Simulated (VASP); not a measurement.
# Ba4Zn4F15 (a cell with a defect) in VASP: single point with PBEsol

Aim: the single point of Ba4Zn4F15 (a cell with a defect) with PBEsol.

Program: VASP 6.6.1. These are calculated values, not measurements. Logs are shortened: lines on timing, memory, paths and dates and some standing lists are left out, and cuts for length are marked.

## Step 1: The cell of the first run

The cell holds a defect, 23 atoms: a = 8.322 Å, b = 7.506 Å, c = 5.796 Å, α = 90.00°, β = 90.00°, γ = 73.91°.

## Step 2: Single point, PBEsol

Input file INCAR:

```
PREC = Accurate
ENCUT = 520
EDIFF = 1E-6
ISMEAR = 1
SIGMA = 0.15
LREAL = False
LASPH = True
NELM = 120
ALGO = Normal
ISIF = 2
LWAVE = False
LCHARG = False
GGA = PS
NBANDS = 114
GGA_COMPAT = False
```

Input file KPOINTS:

```
regular mesh
0
Gamma
  2 2 3
```

Input file POSCAR:

```
Ba4Zn4F15
1.0
    8.3221480000      0.0000000000      0.0000000000
    2.0805370000     -7.2121870000      0.0000000000
    0.0000000000      0.0000000000     -5.7955490000
Ba Zn F
4 4 15
Direct
    0.4265192576      0.3076535592      0.5341278281
    0.0764080069      0.6967019851      0.0593308762
    0.9255341935      0.2809214459      0.5198630880
    0.5727241640      0.7037859667      0.0521315582
    0.2096415450      0.1599616039     -0.0172685970
    0.2885692770      0.8487884466      0.5379209114
    0.7057175827      0.1740919918     -0.0101013726
    0.7916860511      0.8264633183      0.5109867935
    0.1486992717      0.3768237013      0.7738224627
    0.3451253533      0.6159495033      0.3229980456
    0.1675305958      0.3355247167      0.2532439981
    0.3308618892      0.6550685666      0.7878192385
   -0.0390357173      0.1468745888      0.9726198502
    0.2642798666      0.9467723175      0.1871287776
    0.4612494294      0.1565081438      0.9687016709
    0.0308689910      0.8651707173      0.4930727011
    0.6558269430      0.4047912235      0.7900393906
    0.8499453318      0.5999504727      0.3137276555
    0.6614765996      0.3447277504      0.2572810617
    0.8363491493      0.6741916148      0.7903456601
    0.7270237479      0.0713160932      0.6591537747
    0.7615931176      0.9427019848      0.1745494689
    0.5388909800      0.8473189894      0.5029577008
```

Potentials or basis: VASP PAW PBE potentials, release 64 (Ba_sv, Zn, F).

Launch:

```bash
> cat potpaw_PBE.64/Ba_sv/POTCAR potpaw_PBE.64/Zn/POTCAR potpaw_PBE.64/F/POTCAR > POTCAR
> mpirun -np 1 vasp_std > vasp.out
```

OUTCAR:

```text
PREC = Accurate
   ENCUT = 520
   EDIFF = 1E-6
   ISMEAR = 1
   LREAL = False
   LASPH = True
   NELM = 120
   ISIF = 2
   GGA = PS

 ion  position               nearest neighbor table
   1  0.427  0.308  0.534-  10 2.54  19 2.60   9 2.62  11 2.66  17 2.67  21 2.73  15 2.74  12 2.91
                            23 3.33   7 3.48   5 3.52   7 3.88   3 4.10   3 4.23   2 4.46   4 4.49
   2  0.076  0.697  0.059-  20 2.58  12 2.59  10 2.64  18 2.65  16 2.79  22 2.84  11 2.84   9 2.84
                            14 2.85  13 3.29   8 3.48   6 3.64   6 3.83   5 3.90   4 4.15   4 4.18
   3  0.926  0.281  0.520-  18 2.59  19 2.61   9 2.62  11 2.66  17 2.68  21 2.70  13 2.80  16 3.00
                            20 3.24  13 3.32   7 3.50   5 3.52   6 3.77   7 3.77   5 3.86   8 3.87
   4  0.573  0.704  0.052-  20 2.63  12 2.63  17 2.64  10 2.68  18 2.69  22 2.78  23 2.81  14 2.82
                            19 2.85  15 3.30   8 3.49   6 3.64   6 3.77   7 3.84   8 3.86   2 4.15
   5  0.210  0.160  0.983-  14 1.94   9 1.98  11 2.02  15 2.09  13 2.10   1 3.52   3 3.52   3 3.86
                             2 3.90
   6  0.289  0.849  0.538-  12 2.01  23 2.09  10 2.09  16 2.13  14 2.15   2 3.64   4 3.64   3 3.77
                             4 3.77   2 3.83
   7  0.706  0.174  0.990-  19 1.98  22 1.98  17 2.03  21 2.06  15 2.08  13 2.08   1 3.48   3 3.50
                             3 3.77   4 3.84   1 3.88
   8  0.792  0.826  0.511-  20 1.96  21 1.96  18 1.99  23 2.07  16 2.09  22 2.12   2 3.48   4 3.49
                             4 3.86   3 3.87
   9  0.149  0.377  0.774-   5 1.98   3 2.62   1 2.62   2 2.84
  10  0.345  0.616  0.323-   6 2.09   1 2.54   2 2.64   4 2.68
  11  0.168  0.336  0.253-   5 2.02   3 2.66   1 2.66   2 2.84
  12  0.331  0.655  0.788-   6 2.01   2 2.59   4 2.63   1 2.91
  13  0.961  0.147  0.973-   7 2.08   5 2.10   3 2.80   2 3.29   3 3.32
  14  0.264  0.947  0.187-   5 1.94   6 2.15   4 2.82   2 2.85
  15  0.461  0.157  0.969-   7 2.08   5 2.09   1 2.74   4 3.30
  16  0.031  0.865  0.493-   8 2.09   6 2.13   2 2.79   3 3.00
  17  0.656  0.405  0.790-   7 2.03   4 2.64   1 2.67   3 2.68
  18  0.850  0.600  0.314-   8 1.99   3 2.59   2 2.65   4 2.69
  19  0.661  0.345  0.257-   7 1.98   1 2.60   3 2.61   4 2.85
  20  0.836  0.674  0.790-   8 1.96   2 2.58   4 2.63   3 3.24
  21  0.727  0.071  0.659-   8 1.96   7 2.06   3 2.70   1 2.73
  22  0.762  0.943  0.175-   7 1.98   8 2.12   4 2.78   2 2.84
  23  0.539  0.847  0.503-   8 2.07   6 2.09   4 2.81   1 3.33

  LATTYP: Found a simple monoclinic cell.
 ALAT       =     7.5062824042
 B/A-ratio  =     0.7720931199
 C/A-ratio  =     1.1086910340
 COS(beta)  =    -0.2771727585

  Lattice vectors:

 A1 = (   2.0805370000,  -7.2121870000,   0.0000000000)
 A2 = (   0.0000000000,   0.0000000000,   5.7955490000)
 A3 = (  -8.3221480000,   0.0000000000,   0.0000000000)

Analysis of symmetry for initial positions (statically):
=====================================================================
 Subroutine PRICEL returns:
 Original cell was already a primitive cell.

 Routine SETGRP: Setting up the symmetry group for a
 simple monoclinic supercell.

 Subroutine GETGRP returns: Found  1 space group operations
 (whereof  1 operations were pure point group operations)
 out of a pool of  4 trial point group operations.

The static configuration has the point symmetry C_1 .

Analysis of symmetry for dynamics (positions and initial velocities):
=====================================================================
 Subroutine PRICEL returns:
 Original cell was already a primitive cell.

 Routine SETGRP: Setting up the symmetry group for a
 simple monoclinic supercell.

 Subroutine GETGRP returns: Found  1 space group operations
 (whereof  1 operations were pure point group operations)
 out of a pool of  4 trial point group operations.

The dynamic configuration has the point symmetry C_1 .

 Subroutine INISYM returns: Found  1 space group operations
 (whereof  1 operations are pure point group operations),
 and found     1 'primitive' translations

----------------------------------------------------------------------------------------

                                     Primitive cell

  volume of cell :     347.8540

  direct lattice vectors                    reciprocal lattice vectors
     8.322148000  0.000000000  0.000000000     0.120161285  0.034663549  0.000000000
     2.080537000 -7.212187000  0.000000000     0.000000000 -0.138654197  0.000000000
     0.000000000  0.000000000 -5.795549000     0.000000000  0.000000000 -0.172546207

  length of vectors
     8.322148000  7.506282404  5.795549000     0.125061170  0.138654197  0.172546207

  position of ions in fractional coordinates (direct lattice)
     0.426519258  0.307653559  0.534127828
     0.076408007  0.696701985  0.059330876
     0.925534193  0.280921446  0.519863088
     0.572724164  0.703785967  0.052131558
     0.209641545  0.159961604  0.982731403
     0.288569277  0.848788447  0.537920911
[... 15 lines left out ...]
     0.761593118  0.942701985  0.174549469
     0.538890980  0.847318989  0.502957701

  ion indices of the primitive-cell ions
   primitive index   ion index
                 1           1
                 2           2
                 3           3
                 4           4
                 5           5
                 6           6
[... 15 lines left out ...]
                22          22
                23          23

----------------------------------------------------------------------------------------

 KPOINTS: regular mesh

Automatic generation of k-mesh.
 Grid dimensions read from file:
 generate k-points for:    2    2    3

 Generating k-lattice:

  Cartesian coordinates                     Fractional coordinates (reciprocal lattice)
     0.060080643  0.017331775  0.000000000     0.500000000  0.000000000  0.000000000
     0.000000000 -0.069327099  0.000000000     0.000000000  0.500000000  0.000000000
     0.000000000  0.000000000 -0.057515402     0.000000000  0.000000000  0.333333333

  Length of vectors
     0.062530585  0.069327099  0.057515402

  Shift w.r.t. Gamma in fractional coordinates (k-lattice)
     0.000000000  0.000000000  0.000000000

 Subroutine IBZKPT returns following result:
 ===========================================

 Found      8 irreducible k-points:

 Following reciprocal coordinates:
            Coordinates               Weight
  0.000000  0.000000  0.000000      1.000000
  0.500000  0.000000  0.000000      1.000000
  0.000000  0.500000  0.000000      1.000000
  0.500000  0.500000  0.000000      1.000000
  0.000000  0.000000  0.333333      2.000000
  0.500000  0.000000  0.333333      2.000000
  0.000000  0.500000  0.333333      2.000000
  0.500000  0.500000  0.333333      2.000000
   k-points           NKPTS =      8   k-points in BZ     NKDIM =      8   number of bands    NBANDS=    114
   number of dos      NEDOS =    301   number of ions     NIONS =     23
   total plane-waves  NPLWV = 172032
   dimension x,y,z NGX =    64 NGY =   56 NGZ =   48
   dimension x,y,z NGXF=   128 NGYF=  112 NGZF=   96
   ions per type =               4   4  15
   NGX,Y,Z   is equivalent  to a cutoff of  12.78, 12.40, 13.77 a.u.
   NGXF,Y,Z  is equivalent  to a cutoff of  25.57, 24.81, 27.54 a.u.
 SYSTEM =  unknown system
   PREC   = accura    normal or accurate (medium, high low for compatibility)
   ISTART =      0    job   : 0-new  1-cont  2-samecut
   ICHARG =      2    charge: 1-file 2-atom 10-const
   ISPIN  =      1    spin polarized calculation?
   LNONCOLLINEAR =      F non collinear calculations
   LSORBIT =      F    spin-orbit coupling
   LASPH  =      T    aspherical Exc in radial PAW
   ENCUT  =  520.0 eV  38.22 Ry    6.18 a.u.  15.47 13.96 10.78*2*pi/ulx,y,z
   NELM   =    120;   NELMIN=  2; NELMDL= -5     # of ELM steps
   EDIFF  = 0.1E-05   stopping-criterion for ELM
   LREAL  =      F    real-space projection
   EDIFFG = 0.1E-04   stopping-criterion for IOM
   NSW    =      0    number of steps for IOM
   IBRION =     -1    ionic relax: 0-MD 1-quasi-New 2-CG
   NFREE  =      0    steps in history (QN), initial steepest desc. (CG)
   ISIF   =      2    stress and relaxation
   ISYM   =      2    0-nonsym 1-usesym 2-fastsym
   POTIM  = 0.5000    time-step for ionic-motion
   TEBEG  =    0.0;   TEEND  =   0.0 temperature during run
   PSTRESS=    0.0 pullay stress
   NELECT =     193.0000    total number of electrons
   NUPDOWN=      -1.0000    fix difference up-down
   EMIN   =  10.00;   EMAX   =-10.00  energy-range for DOS
   EFERMI =   0.00;   METHOD = LEGACY
   ISMEAR =     1;   SIGMA  =   0.15  broadening in eV -4-tet -1-fermi 0-gaus
   EFERMI_NEDOS =   21; number of points for ismear=-14 and -15
   IALGO  =     38    algorithm
   IMIX   =      4    mixing-type and parameters
     AMIX     =   0.40;   BMIX     =  1.00
     AMIX_MAG =   1.60;   BMIX_MAG =  1.00
  volume/ion in A,a.u.               =      15.12       102.06
  Fermi-wavevector in a.u.,A,eV,Ry     =   1.345225  2.542107 24.621516  1.809630
  Thomas-Fermi vector in A             =   2.473155
   LORBIT       =      0    0 simple, 1 ext, 2 COOP (PROOUT), +10 PAW based schemes
   GGA     = PS    functional components
   LHFCALC =     F    Hartree Fock is set to
   AEXX    =    0.0000 exact exchange contribution
   IVDW    =     0    specifies the selected vdW correction
   LEPSILON=     F    determine dielectric tensor
   LRPA    =     F    only Hartree local field effects (RPA)
 non-spin polarized calculation
 Methfessel and Paxton  Order N= 1 SIGMA  =   0.15
  energy-cutoff  :      520.00
  volume of cell :      347.85
 maximum number of plane-waves:      9380
 NGX is ok and might be reduce to    64
   NGX = 31   NGY = 27   NGZ = 21

 number of electron     193.0000005 magnetization

 Free energy of the ion-electron system (eV)
  ---------------------------------------------------
  ext. energy  EPLUGINS =         0.00000000
  ---------------------------------------------------
  free energy    TOTEN  =      -112.90854819 eV

  energy without entropy =     -112.89708186  energy(sigma->0) =     -112.90472608

 E-fermi :   2.6033     XC(G=0):  -9.9206

 val. band max:        2.5865337796   @ k =   0.0000   0.0000   0.3333
 cond. band min:       2.6491353876   @ k =   0.5000   0.0000   0.3333
 fundamental gap:      0.0626016080
 Fermi energy:         2.6033031870

 k-point     1 :       0.0000    0.0000    0.0000
  band No.  band energies     occupation
      1     -25.0055      2.00000
      2     -24.8462      2.00000
      3     -24.7945      2.00000
      4     -24.7214      2.00000
      5     -22.1148      2.00000
      6     -21.8930      2.00000
[... 100 lines left out ...]
    107       7.3756      0.00000
    108       7.5859      0.00000

 k-point     2 :       0.5000    0.0000    0.0000
  band No.  band energies     occupation
      1     -24.9448      2.00000
      2     -24.8884      2.00000
      3     -24.7937      2.00000
      4     -24.7501      2.00000
      5     -22.1025      2.00000
      6     -21.8777      2.00000
[... 658 lines left out ...]
 k-point     8 :       0.5000    0.5000    0.3333
  band No.  band energies     occupation
      1     -24.9245      2.00000
      2     -24.8581      2.00000
      3     -24.8092      2.00000
      4     -24.7669      2.00000
      5     -22.1000      2.00000
      6     -21.8990      2.00000
[... 100 lines left out ...]
    107       7.4317      0.00000
    108       7.5418      0.00000
 [bands above 108 left out]

------------------------ aborting loop because EDIFF is reached ----------------------------------------

  FORCE on cell =-STRESS in cart. coord.  units (eV):
  Direction    XX          YY          ZZ          XY          YZ          ZX
  --------------------------------------------------------------------------------------
  -------------------------------------------------------------------------------------
  Total        5.8941379      1.7554461      2.5941248     -0.0600159     -2.0387938      0.0384686
  in kB       27.1477525      8.0853919     11.9482544     -0.2764267     -9.3904606      0.1771823
  external PRESSURE =      15.7271329 kB  Pullay stress =       0.0000000 kB

 VOLUME and BASIS-vectors are now :
 -----------------------------------------------------------------------------
  energy-cutoff  :      520.00
  volume of cell :      347.85
      direct lattice vectors                 reciprocal lattice vectors
     8.322148000  0.000000000  0.000000000     0.120161285  0.034663549  0.000000000
     2.080537000 -7.212187000  0.000000000     0.000000000 -0.138654197  0.000000000
     0.000000000  0.000000000 -5.795549000     0.000000000  0.000000000 -0.172546207

 POSITION                                       TOTAL-FORCE (eV/Angst)
 -----------------------------------------------------------------------------------
      4.18964     -2.21886     -3.09556        -0.024901      0.109439      0.001124
      2.08539     -5.02474     -0.34386         0.007918     -0.041767      0.008056
      8.28690     -2.02606     -3.01289         0.027525      0.084641      0.003056
      6.23055     -5.07584     -0.30213        -0.009774     -0.064272     -0.000954
      2.07747     -1.15367     -5.69547        -0.001444      0.022226      0.040095
      4.16745     -6.12162     -3.11755        -0.005093     -0.043454      0.001538
[... 15 lines left out ...]
      8.29942     -6.79894     -1.01161         0.004533      0.006316     -0.028561
      6.24761     -6.11102     -2.91492        -0.015055     -0.021672     -0.026030
 -----------------------------------------------------------------------------------
    total drift:                                0.000411      0.001461     -0.000449

  FREE ENERGIE OF THE ION-ELECTRON SYSTEM (eV)
  ---------------------------------------------------
  free  energy   TOTEN  =      -112.9085481902 eV

  energy  without entropy=     -112.8970818562  energy(sigma->0) =     -112.90472608
```

Run time: 8.1 min. Hardware: 1 thread of Intel Xeon 8481C, shared host; peak memory 0.58 GiB.

Results:

* Free energy: -112.9085 eV
* Pressure: 1.6 GPa
* Largest force: 0.112 eV/Å
* Band gap on the k mesh: zero (an odd number of electrons rules out a gap without spin polarisation)

Forces on the atoms (eV/Å):
```
Ba  -0.025  0.109  0.001
Ba   0.008 -0.042  0.008
Ba   0.028  0.085  0.003
Ba  -0.010 -0.064 -0.001
Zn  -0.001  0.022  0.040
Zn  -0.005 -0.043  0.002
Zn   0.000  0.009  0.007
Zn   0.002 -0.010  0.019
F   -0.004 -0.070 -0.031
F    0.011 -0.041 -0.011
F    0.004 -0.030  0.025
F    0.012  0.035  0.061
F    0.008  0.022 -0.029
F   -0.001  0.026 -0.049
F   -0.008  0.022 -0.039
F    0.021 -0.015 -0.027
F    0.012 -0.023  0.003
F   -0.010  0.011  0.001
F   -0.001 -0.049  0.040
F   -0.017  0.051  0.047
F   -0.012  0.010 -0.015
F    0.005  0.006 -0.029
F   -0.015 -0.022 -0.026
```

Caveat: the k points lie up to 0.44 Å⁻¹ apart, too coarse for converged energies and pressures of a metal; the PAW data sets were made with another functional, which shifts forces and pressure a little; spin-orbit coupling is left out, which moves the levels of the heavy elements; an odd number of electrons without spin polarisation forces a metal; a magnetic or distorted state may lie lower.

The gap in the log of VASP goes by the Fermi energy; the results here count the filled bands.